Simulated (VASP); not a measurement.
Write the native input for VASP 6.6.1 that does the following.

```
Task                   : single point
Functional             : PBE
Potentials or basis    : VASP PAW PBE potentials, release 64 (Cd, Sn_d, O)
Cutoff                 : 520 eV
k mesh                 : 6 × 6 × 2
Occupations            : gaussian, width 0.1 eV
Spin                   : no spin polarisation
Dipole correction      : no
Further INCAR settings : ALGO = Normal; EDIFF = 1e-06; NBANDS = 37
```

The structure of Cd2SnO3 lies in POSCAR:

```
Cd2SnO3
1.0
    4.0925967300      0.0000000000      0.0000000000
   -2.0462983600      3.5442927300      0.0000000000
    0.0000000000      0.0000000000      8.2605222400
Cd Sn O
2 1 3
Direct
    0.6666666700      0.3333333300      0.2494100000
    0.6666666700      0.3333333300      0.7505900000
    0.0000000000      0.0000000000      0.0000000000
    0.0000000000      0.0000000000      0.5000000000
    0.3333333300      0.6666666700      0.0000000000
    0.3333333300      0.6666666700      0.5000000000
```

The cell was generated, and may not be a known phase.

The input as run:

INCAR

```
SYSTEM = Cd2SnO3
  PREC = Accurate
  ENCUT = 520
  EDIFF = 1E-6
  ISMEAR = 0
  SIGMA = 0.1
  LREAL = .False.
  LASPH = .True.
  NELM = 100
  ALGO = Normal
  ISIF = 2
  LWAVE = .False.
  LCHARG = .True.
  GGA = PE
  LELF = .True.
  LVHAR = .True.
  NBANDS = 37
```

KPOINTS

```
regular mesh
0
Gamma
  6 6 2
  0 0 0
```

Potentials or basis: VASP PAW PBE potentials, release 64 (Cd, Sn_d, O).

The run is started by

```sh
$ cat potpaw_PBE.64/Cd/POTCAR potpaw_PBE.64/Sn_d/POTCAR potpaw_PBE.64/O/POTCAR > POTCAR
$ mpirun -np 1 vasp_std > vasp.out
```

Results of the run:

| Item | Value |
| --- | --- |
| Pressure | -8.0 GPa |
| Largest force | 1.862 eV/Å |
| Band gap on the k mesh | zero (bands 28 and 29 overlap by 0.05 eV) |

Caveat: the k points lie up to 0.38 Å⁻¹ apart; semilocal functionals underestimate gaps, and a narrow one can read as zero; spin-orbit coupling is left out, which moves the levels of the heavy elements; forces of over 1 eV/Å act on the atoms, so gaps and moduli don't describe the material at rest.

Run time: 2 min on 1 thread of AMD EPYC 7R13 Processor (Zen 3) (shared host), peak memory 0.21 GiB.
